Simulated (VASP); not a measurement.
# TaN (R-3m) in VASP: notebook

The runs below take TaN through electric field gradients, with PBEsol.

Everything below comes from runs of VASP 6.6.1. Logs are shortened: lines on timing, memory, paths and dates and some standing lists are left out, and cuts for length are marked.

## (1) The cell of the first run

It takes space group R-3m (No. 166, trigonal). Conventional cell: a = 3.066 Å, b = 3.066 Å, c = 7.624 Å, α = 90.00°, β = 90.00°, γ = 120.00°. Within 2.9 Å of Ta (site symmetry -3m) lie 6 N at 2.18 Å. Within 2.9 Å of N (site symmetry -3m) lie 6 Ta at 2.18 Å.

## (2) Electric field gradients, PBEsol (equal xy, yz and zx shear strains of +1 %)

The input, INCAR:

```
SYSTEM = TaN
PREC = Accurate ; ENCUT = 520
EDIFF = 1E-8 ; ISMEAR = -1
SIGMA = 0.02 ; LREAL = .FALSE.
LASPH = .TRUE. ; NELM = 120
ALGO = Normal ; ISIF = 2
LWAVE = .FALSE. ; LCHARG = .FALSE.
GGA = PS ; LEFG = .TRUE.
NBANDS = 15 ; GGA_COMPAT = .FALSE.
```

The input, KPOINTS:

```
Automatic mesh
0
G
  9 9 9
  0 0 0
```

The input, POSCAR:

```
TaN
1.0
    0.0217900000      2.1898950000      2.1898950000
    2.1898950000      0.0217900000      2.1898950000
    2.1898950000      2.1898950000      0.0217900000
Ta N
1 1
Direct
    0.5000000000      0.5000000000      0.5000000000
    0.0000000000      0.0000000000      0.0000000000
```

Potentials or basis: VASP PAW PBE potentials, release 64 (Ta_pv, N).

The run is started by

```sh
$ cat potpaw_PBE.64/Ta_pv/POTCAR potpaw_PBE.64/N/POTCAR > POTCAR
$ mpirun -np 1 vasp_std > vasp.out
```

OUTCAR:

```text
SYSTEM = TaN
   PREC = Accurate
   ENCUT = 520
   EDIFF = 1E-8
   ISMEAR = -1
   LREAL = .FALSE.
   LASPH = .TRUE.
   NELM = 120
   ISIF = 2
   GGA = PS

 ion  position               nearest neighbor table
   1  0.500  0.500  0.500-   2 2.18   2 2.18   2 2.18   2 2.18   2 2.18   2 2.18
   2  0.000  0.000  0.000-   1 2.18   1 2.18   1 2.18   1 2.18   1 2.18   1 2.18

  LATTYP: Found a trigonal (rhomboedric) cell.
 ALAT       =     3.0970558642
 COS(alpha) =     0.5099250056

  Lattice vectors:

 A1 = (   0.0217900000,   2.1898950000,   2.1898950000)
 A2 = (   2.1898950000,   0.0217900000,   2.1898950000)
 A3 = (   2.1898950000,   2.1898950000,   0.0217900000)

Analysis of symmetry for initial positions (statically):
=====================================================================
 Subroutine PRICEL returns:
 Original cell was already a primitive cell.

 Routine SETGRP: Setting up the symmetry group for a
 trigonal (rhombohedral) supercell.

 Subroutine GETGRP returns: Found 12 space group operations
 (whereof 12 operations were pure point group operations)
 out of a pool of 12 trial point group operations.

The static configuration has the point symmetry D_3d.

Analysis of symmetry for dynamics (positions and initial velocities):
=====================================================================
 Subroutine PRICEL returns:
 Original cell was already a primitive cell.

 Routine SETGRP: Setting up the symmetry group for a
 trigonal (rhombohedral) supercell.

 Subroutine GETGRP returns: Found 12 space group operations
 (whereof 12 operations were pure point group operations)
 out of a pool of 12 trial point group operations.

The dynamic configuration has the point symmetry D_3d.

 Subroutine INISYM returns: Found 12 space group operations
 (whereof 12 operations are pure point group operations),
 and found     1 'primitive' translations

----------------------------------------------------------------------------------------

                                     Primitive cell

  volume of cell :      20.6904

  direct lattice vectors                    reciprocal lattice vectors
     0.021790000  2.189895000  2.189895000    -0.231757801  0.229474473  0.229474473
     2.189895000  0.021790000  2.189895000     0.229474473 -0.231757801  0.229474473
     2.189895000  2.189895000  0.021790000     0.229474473  0.229474473 -0.231757801

  length of vectors
     3.097055864  3.097055864  3.097055864     0.398784084  0.398784084  0.398784084

  position of ions in fractional coordinates (direct lattice)
     0.500000000  0.500000000  0.500000000
     0.000000000  0.000000000  0.000000000

  ion indices of the primitive-cell ions
   primitive index   ion index
                 1           1
                 2           2

----------------------------------------------------------------------------------------

 KPOINTS: Automatic mesh

Automatic generation of k-mesh.
 Grid dimensions read from file:
 generate k-points for:    9    9    9

 Generating k-lattice:

  Cartesian coordinates                     Fractional coordinates (reciprocal lattice)
    -0.025750867  0.025497164  0.025497164     0.111111111 -0.000000000 -0.000000000
     0.025497164 -0.025750867  0.025497164    -0.000000000  0.111111111 -0.000000000
     0.025497164  0.025497164 -0.025750867    -0.000000000 -0.000000000  0.111111111

  Length of vectors
     0.044309343  0.044309343  0.044309343

  Shift w.r.t. Gamma in fractional coordinates (k-lattice)
     0.000000000  0.000000000  0.000000000

 Subroutine IBZKPT returns following result:
 ===========================================

 Found     85 irreducible k-points:

 Following reciprocal coordinates:
            Coordinates               Weight
  0.000000  0.000000  0.000000      1.000000
  0.111111  0.000000 -0.000000      6.000000
  0.222222 -0.000000 -0.000000      6.000000
  0.333333  0.000000  0.000000      6.000000
  0.444444 -0.000000 -0.000000      6.000000
  0.111111  0.111111  0.000000      6.000000
[... 16 lines left out ...]
 -0.333333  0.333333  0.000000      6.000000
  0.444444  0.444444 -0.000000      6.000000
 [... further k-points ...]
   k-points           NKPTS =     85   k-points in BZ     NKDIM =     85   number of bands    NBANDS=     15
   number of dos      NEDOS =    301   number of ions     NIONS =      2
   total plane-waves  NPLWV =  13824
   dimension x,y,z NGX =    24 NGY =   24 NGZ =   24
   dimension x,y,z NGXF=    48 NGYF=   48 NGZF=   48
   ions per type =               1   1
   NGX,Y,Z   is equivalent  to a cutoff of  12.88, 12.88, 12.88 a.u.
   NGXF,Y,Z  is equivalent  to a cutoff of  25.77, 25.77, 25.77 a.u.
 SYSTEM =  TaN
   PREC   = accura    normal or accurate (medium, high low for compatibility)
   ISTART =      0    job   : 0-new  1-cont  2-samecut
   ICHARG =      2    charge: 1-file 2-atom 10-const
   ISPIN  =      1    spin polarized calculation?
   LNONCOLLINEAR =      F non collinear calculations
   LSORBIT =      F    spin-orbit coupling
   LASPH  =      T    aspherical Exc in radial PAW
   ENCUT  =  520.0 eV  38.22 Ry    6.18 a.u.   5.76  5.76  5.76*2*pi/ulx,y,z
   NELM   =    120;   NELMIN=  2; NELMDL= -5     # of ELM steps
   EDIFF  = 0.1E-07   stopping-criterion for ELM
   LREAL  =      F    real-space projection
   EDIFFG = 0.1E-06   stopping-criterion for IOM
   NSW    =      0    number of steps for IOM
   IBRION =     -1    ionic relax: 0-MD 1-quasi-New 2-CG
   NFREE  =      0    steps in history (QN), initial steepest desc. (CG)
   ISIF   =      2    stress and relaxation
   ISYM   =      2    0-nonsym 1-usesym 2-fastsym
   POTIM  = 0.5000    time-step for ionic-motion
   TEBEG  =    0.0;   TEEND  =   0.0 temperature during run
   PSTRESS=    0.0 pullay stress
   NELECT =      16.0000    total number of electrons
   NUPDOWN=      -1.0000    fix difference up-down
   EMIN   =  10.00;   EMAX   =-10.00  energy-range for DOS
   EFERMI =   0.00;   METHOD = LEGACY
   ISMEAR =    -1;   SIGMA  =   0.02  broadening in eV -4-tet -1-fermi 0-gaus
   EFERMI_NEDOS =   21; number of points for ismear=-14 and -15
   IALGO  =     38    algorithm
   IMIX   =      4    mixing-type and parameters
     AMIX     =   0.40;   BMIX     =  1.00
     AMIX_MAG =   1.60;   BMIX_MAG =  1.00
  volume/ion in A,a.u.               =      10.35        69.81
  Fermi-wavevector in a.u.,A,eV,Ry     =   1.502652  2.839601 30.721453  2.257963
  Thomas-Fermi vector in A             =   2.613865
   LORBIT       =      0    0 simple, 1 ext, 2 COOP (PROOUT), +10 PAW based schemes
   GGA     = PS    functional components
   LHFCALC =     F    Hartree Fock is set to
   AEXX    =    0.0000 exact exchange contribution
   IVDW    =     0    specifies the selected vdW correction
   LEPSILON=     F    determine dielectric tensor
   LRPA    =     F    only Hartree local field effects (RPA)
 non-spin polarized calculation
  energy-cutoff  :      520.00
  volume of cell :       20.69
 maximum number of plane-waves:       565
   NGX = 11   NGY = 11   NGZ = 11

 number of electron      16.0000000 magnetization

 Free energy of the ion-electron system (eV)
  ---------------------------------------------------
  ext. energy  EPLUGINS =         0.00000000
  ---------------------------------------------------
  free energy    TOTEN  =       -23.20709851 eV

  energy without entropy =      -23.20545076  energy(sigma->0) =      -23.20627463

 E-fermi :   9.5534     XC(G=0): -13.7409

 val. band max:        9.5533637917   @ k =  -0.2222   0.2222   0.0000
 cond. band min:       9.5666116965   @ k =  -0.1111   0.1111   0.1111
 fundamental gap:      0.0132479047
 Fermi energy:         9.5534062801

 k-point     1 :       0.0000    0.0000    0.0000
  band No.  band energies     occupation
      1     -25.9908      2.00000
      2     -25.9561      2.00000
      3     -25.9561      2.00000
      4      -9.3459      2.00000
      5       5.7575      2.00000
      6       5.8461      2.00000
      7       5.8461      2.00000
      8       7.3146      2.00000
      9       7.5604      2.00000
     10       7.5604      2.00000
     11       9.7223      0.00043
     12       9.7223      0.00043
     13      11.4776      0.00000
     14      19.0786      0.00000
     15      22.1098      0.00000

 k-point     2 :       0.1111    0.0000   -0.0000
  band No.  band energies     occupation
      1     -26.0829      2.00000
      2     -25.9964      2.00000
      3     -25.9681      2.00000
      4      -9.0297      2.00000
      5       4.5070      2.00000
      6       4.8230      2.00000
      7       4.9281      2.00000
      8       7.7855      2.00000
      9       7.9988      2.00000
     10       8.0437      2.00000
     11      10.8898      0.00000
     12      10.8911      0.00000
     13      12.3265      0.00000
     14      20.0307      0.00000
     15      22.1091      0.00000

 k-point     3 :       0.2222   -0.0000   -0.0000
  band No.  band energies     occupation
      1     -26.3790      2.00000
      2     -26.0230      2.00000
      3     -25.9981      2.00000
      4      -8.1887      2.00000
      5       2.4057      2.00000
      6       3.4452      2.00000
      7       3.5729      2.00000
      8       8.6692      2.00000
      9       8.8260      2.00000
     10       9.0280      2.00000
     11      13.1552      0.00000
     12      13.1684      0.00000
     13      13.9696      0.00000
     14      22.0202      0.00000
     15      22.1332      0.00000
[... 343 lines left out ...]
 k-point    23 :      -0.3333    0.3333    0.0000
  band No.  band energies     occupation
      1     -26.5974      2.00000
      2     -26.5444      2.00000
      3     -26.1691      2.00000
      4      -7.0487      2.00000
      5       1.0008      2.00000
      6       2.7168      2.00000
      7       2.7584      2.00000
      8       8.8882      2.00000
      9      11.5923      0.00000
     10      11.6399      0.00000
     11      14.0329      0.00000
     12      16.3913      0.00000
     13      19.4861      0.00000
     14      21.1878      0.00000
     15      21.2083      0.00000

 k-point    24 :       0.4444    0.4444   -0.0000
  band No.  band energies     occupation
      1     -26.7567      2.00000
      2     -26.2902      2.00000
      3     -26.2587      2.00000
      4      -8.0154      2.00000
      5       2.7408      2.00000
      6       4.0711      2.00000
      7       4.9302      2.00000
      8       5.0140      2.00000
      9      11.7827      0.00000
     10      13.3399      0.00000
     11      13.3627      0.00000
     12      14.3873      0.00000
     13      17.1065      0.00000
     14      19.0850      0.00000
     15      22.1258      0.00000

 [... further k-points ...]
[... 5 lines left out ...]
  --------------------------------------------------------------------------------------
  -------------------------------------------------------------------------------------
  Total        0.7071343      0.7071343      0.7071343     -0.0984141     -0.0984141     -0.0984141
  in kB       54.7574538     54.7574538     54.7574538     -7.6207683     -7.6207683     -7.6207683
  external PRESSURE =      54.7574538 kB  Pullay stress =       0.0000000 kB

 VOLUME and BASIS-vectors are now :
 -----------------------------------------------------------------------------
  energy-cutoff  :      520.00
  volume of cell :       20.69
      direct lattice vectors                 reciprocal lattice vectors
     0.021790000  2.189895000  2.189895000    -0.231757801  0.229474473  0.229474473
     2.189895000  0.021790000  2.189895000     0.229474473 -0.231757801  0.229474473
     2.189895000  2.189895000  0.021790000     0.229474473  0.229474473 -0.231757801

 POSITION                                       TOTAL-FORCE (eV/Angst)
 -----------------------------------------------------------------------------------
      2.20079      2.20079      2.20079        -0.000000     -0.000000     -0.000000
      0.00000      0.00000      0.00000         0.000000      0.000000      0.000000
 -----------------------------------------------------------------------------------
    total drift:                                0.000000     -0.000000     -0.000000

  FREE ENERGIE OF THE ION-ELECTRON SYSTEM (eV)
  ---------------------------------------------------
  free  energy   TOTEN  =       -23.2070985077 eV

  energy  without entropy=      -23.2054507578  energy(sigma->0) =      -23.20627463

 Electric field gradients (V/A^2)
---------------------------------------------------------------------
 ion       V_xx      V_yy      V_zz      V_xy      V_xz      V_yz
---------------------------------------------------------------------
   1      -0.000    -0.000     0.000    -0.534    -0.534    -0.534
   2       0.000    -0.000     0.000     0.585     0.585     0.585
---------------------------------------------------------------------

 Electric field gradients after diagonalization (V/A^2)
 (convention: |V_zz| > |V_xx| > |V_yy|)
----------------------------------------------------------------------
 ion       V_xx      V_yy      V_zz     asymmetry (V_yy - V_xx)/ V_zz
----------------------------------------------------------------------
   1       0.534     0.534    -1.068       0.000
   2      -0.585    -0.585     1.170       0.000
----------------------------------------------------------------------

           NMR quadrupolar parameters

 Cq : quadrupolar parameter    Cq=e*Q*V_zz/h
 eta: asymmetry parameters     (V_yy - V_xx)/ V_zz
 Q  : nuclear electric quadrupole moment in mb (millibarn)
----------------------------------------------------------------------
 ion       Cq(MHz)       eta       Q (mb)
----------------------------------------------------------------------
   1      -0.003       0.000       1.000
   2       0.003       0.000       1.000
----------------------------------------------------------------------
```

Wall time 30 s (1 thread of AMD EPYC 7R32 (Zen 2), shared host); peak memory 0.13 GiB.

What came out:

- Free energy: -23.2071 eV
- Pressure: 5.5 GPa
- Band gap on the k mesh: zero (bands 8 and 9 overlap by 3.71 eV)
- Largest electric field gradient by atom: Ta -1.1; N +1.2 V/Å²

Stress tensor (GPa, compression positive):
```
 5.48 -0.76 -0.76
-0.76  5.48 -0.76
-0.76 -0.76  5.48
```

Electric field gradients, principal values (V/Å²):
```tsv
atom	least	middle	greatest (by size)
1 Ta	0.534	0.534	-1.068
2 N	-0.585	-0.585	1.170
```

Caveat: the cell differs from its parent crystal (equal xy, yz and zx shear strains of +1 %); the cell stands under pressure; without QUAD_EFG the Cq values of the log hold for a quadrupole moment of 1 mb, not for the nuclei; the PAW data sets were made with another functional, which shifts forces and pressure a little; spin-orbit coupling is left out, which moves the levels of the heavy elements.

## (3) Electric field gradients, PBEsol (equal xy, yz and zx shear strains of +2 %)

The input, INCAR:

```
SYSTEM = TaN
PREC = Accurate
ENCUT = 520
EDIFF = 1E-8
ISMEAR = -1
SIGMA = 0.02
LREAL = .FALSE.
LASPH = .TRUE.
NELM = 120
ALGO = Normal
ISIF = 2
LWAVE = .FALSE.
LCHARG = .FALSE.
GGA = PS
LEFG = .TRUE.
NBANDS = 15
GGA_COMPAT = .FALSE.
```

KPOINTS is that of step 2.

The input, POSCAR:

```
TaN
1.0
    0.0435800000      2.2007900000      2.2007900000
    2.2007900000      0.0435800000      2.2007900000
    2.2007900000      2.2007900000      0.0435800000
Ta N
1 1
Direct
    0.5000000000      0.5000000000      0.5000000000
    0.0000000000      0.0000000000      0.0000000000
```

Potentials or basis: VASP PAW PBE potentials, release 64 (Ta_pv, N).

The run is started by

```sh
$ cat potpaw_PBE.64/Ta_pv/POTCAR potpaw_PBE.64/N/POTCAR > POTCAR
$ mpirun -np 1 vasp_std > vasp.out
```

OUTCAR:

```text
SYSTEM = TaN
   PREC = Accurate
   ENCUT = 520
   EDIFF = 1E-8
   ISMEAR = -1
   LREAL = .FALSE.
   LASPH = .TRUE.
   NELM = 120
   ISIF = 2
   GGA = PS

 ion  position               nearest neighbor table
   1  0.500  0.500  0.500-   2 2.18   2 2.18   2 2.18   2 2.18   2 2.18   2 2.18
   2  0.000  0.000  0.000-   1 2.18   1 2.18   1 2.18   1 2.18   1 2.18   1 2.18

  LATTYP: Found a trigonal (rhomboedric) cell.
 ALAT       =     3.1126921571
 COS(alpha) =     0.5197000882

  Lattice vectors:

 A1 = (   0.0435800000,   2.2007900000,   2.2007900000)
[... 645 lines left out ...]
  free  energy   TOTEN  =       -23.2036582737 eV

  energy  without entropy=      -23.2026542662  energy(sigma->0) =      -23.20315627

 Electric field gradients (V/A^2)
---------------------------------------------------------------------
 ion       V_xx      V_yy      V_zz      V_xy      V_xz      V_yz
---------------------------------------------------------------------
   1      -0.000     0.000     0.000    -1.496    -1.496    -1.496
   2      -0.000    -0.000    -0.000     1.018     1.018     1.018
---------------------------------------------------------------------

 Electric field gradients after diagonalization (V/A^2)
 (convention: |V_zz| > |V_xx| > |V_yy|)
----------------------------------------------------------------------
 ion       V_xx      V_yy      V_zz     asymmetry (V_yy - V_xx)/ V_zz
----------------------------------------------------------------------
   1       1.496     1.496    -2.993       0.000
   2      -1.018    -1.018     2.037       0.000
----------------------------------------------------------------------

           NMR quadrupolar parameters

 Cq : quadrupolar parameter    Cq=e*Q*V_zz/h
 eta: asymmetry parameters     (V_yy - V_xx)/ V_zz
 Q  : nuclear electric quadrupole moment in mb (millibarn)
----------------------------------------------------------------------
 ion       Cq(MHz)       eta       Q (mb)
----------------------------------------------------------------------
   1      -0.007       0.000       1.000
   2       0.005       0.000       1.000
----------------------------------------------------------------------
```

Wall time 30 s (1 thread of AMD EPYC 7R32 (Zen 2), shared host); peak memory 0.13 GiB.

Results:

```yaml
Free_energy: -23.2037 eV
Pressure: 5.6 GPa
Band_gap_on_the_k_mesh: zero (bands 8 and 9 overlap by 3.59 eV)
Largest_electric_field_gradient_by_atom: Ta -3.0; N +2.0 V/Å²
```

Levels at points of the mesh, in eV from the Fermi level:
```
           k point  band 4  band 5  band 6  band 7  band 8  band 9  band 10  band 11  band 12  band 13
(0.00, 0.00, 0.00)  -18.90   -3.86   -3.68   -3.68   -2.41   -1.92    -1.92     0.18     0.18     1.94
```

Electric field gradients, principal values (V/Å²):
```csv
atom,least,middle,greatest (by size)
1 Ta,1.496,1.496,-2.993
2 N,-1.018,-1.018,2.037
```

Caveat: the cell differs from its parent crystal (equal xy, yz and zx shear strains of +2 %); the cell stands under pressure; without QUAD_EFG the Cq values of the log hold for a quadrupole moment of 1 mb, not for the nuclei; the PAW data sets were made with another functional, which shifts forces and pressure a little; spin-orbit coupling is left out, which moves the levels of the heavy elements.

(Part 1 of 2 ends here.)

The gap in the log of VASP goes by the Fermi energy; the results here count the filled bands.